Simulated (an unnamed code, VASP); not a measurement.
One calculation of Ga3S2, two programs

INCAR

```
PREC     = Accurate       # precision mode
ENCUT    = 600            # plane-wave cutoff, eV
EDIFF    = 1E-7           # SCF threshold, eV
ISMEAR   = 0              # smearing method
SIGMA    = 0.1            # smearing width, eV
LREAL    = False          # projectors in reciprocal space
LASPH    = True           # aspherical terms in the spheres
NELM     = 80             # most SCF steps
ALGO     = Normal         # electronic algorithm
ISIF     = 3              # what is computed and relaxed
LWAVE    = False          # write WAVECAR
LCHARG   = False          # write CHGCAR
GGA      = PE             # functional
IBRION   = 2              # ionic algorithm
NSW      = 100            # ionic steps
EDIFFG   = -0.01          # ionic threshold
```

KPOINTS

```
Automatic mesh
0
Gamma
  12 12 6
```

Contents of POSCAR:

```
Ga3S2
1.0
    4.3362258007      0.0000000000      0.0000000000
   -2.1681129003      3.7552816999      0.0000000000
    0.0000000000      0.0000000000      6.7560718513
Ga S
3 2
Direct
    0.6666666667      0.3333333333      0.2093994169
    0.6666666667      0.3333333333      0.7906005831
    0.0000000000      0.0000000000      0.5000000000
    0.0000000000      0.0000000000      0.0000000000
    0.3333333333      0.6666666667      0.5000000000
```

Input for the unnamed code:

```yaml
crystal:
  lattice:
    - [4.3362258007, 0.0, 0.0]
    - [-2.1681129003, 3.7552816999, 0.0]
    - [0.0, 0.0, 6.7560718513]
  atoms:
    - { symbol: Ga, position: [0.6666666667, 0.3333333333, 0.2093994169] }
    - { symbol: Ga, position: [0.6666666667, 0.3333333333, 0.7906005831] }
    - { symbol: Ga, position: [0.0, 0.0, 0.5] }
    - { symbol: S, position: [0.0, 0.0, 0.0] }
    - { symbol: S, position: [0.3333333333, 0.6666666667, 0.5] }
basis:
  ecutwfc: 420
kpoints:
  mp_grid: { grid: [12, 12, 6] }
hamiltonian:
  xc: pbe
scf:
  occupations: { method: gaussian, width: 0.1 }
output:
  forces: true
  stress: true
  eigenvalues: true
  write_density: true
  write_potential: true
  elf: true
  volumetric_format: npy
relax:
  adjacent_minimum: "off"
  f_tol: 0.01
  max_steps: 80
  cell: { stress_tol: 0.05 }
```

Change from the starting cell: species swapped into the Co3Ge2 type (P-6m2, No. 187).

Alike in both runs: task relaxation of cell and atoms; functional PBE; k mesh 12 × 12 × 6; occupations gaussian, width 0.1 eV; no spin polarisation.

|  | VASP | unnamed code |
| --- | --- | --- |
| version | VASP 6.6.1 | unnamed code |
| potentials or method | VASP PAW PBE potentials, release 64 (Ga_d, S) | scalar-relativistic, plane waves, PAW |
| plane-wave cutoff (eV) | 600 | 420 |
| valence electrons in the cell | 51 | 51 |

The unnamed code gave:

* gap on the k mesh at the Fermi level, each at its own relaxed structure (eV): none
* relaxed volume (Å³/atom): 21.98
* relaxed length of the cell vector where the two differ most in proportion (Å): 6.750

What did VASP give for the same quantities?

gap on the k mesh at the Fermi level, each at its own relaxed structure (eV): none; relaxed volume (Å³/atom): 21.93; relaxed length of the cell vector where the two differ most in proportion (Å): 6.723.

A gap of «none» marks a metal or a gap that the smearing closes.

Cost of the runs:

|  | unnamed code | VASP |
| --- | --- | --- |
| wall time | 172 s | not given |
| run on | 1 thread | 1 core |
| processor | AMD EPYC (Zen 3) | Intel Xeon Platinum 8488C (Sapphire Rapids) |
| launch command | `dft run input.yaml --threads 1 --pin off --max-ram 2560MiB --backend cpu --events-out ev --progress --plain --runs-dir out` | `mpirun -np 1 vasp_std > vasp.out` |

Each run was timed once on a host shared with other jobs, which can slow it. The unnamed code's time covers its whole relaxation, of 3 steps. The unnamed code was a development build.
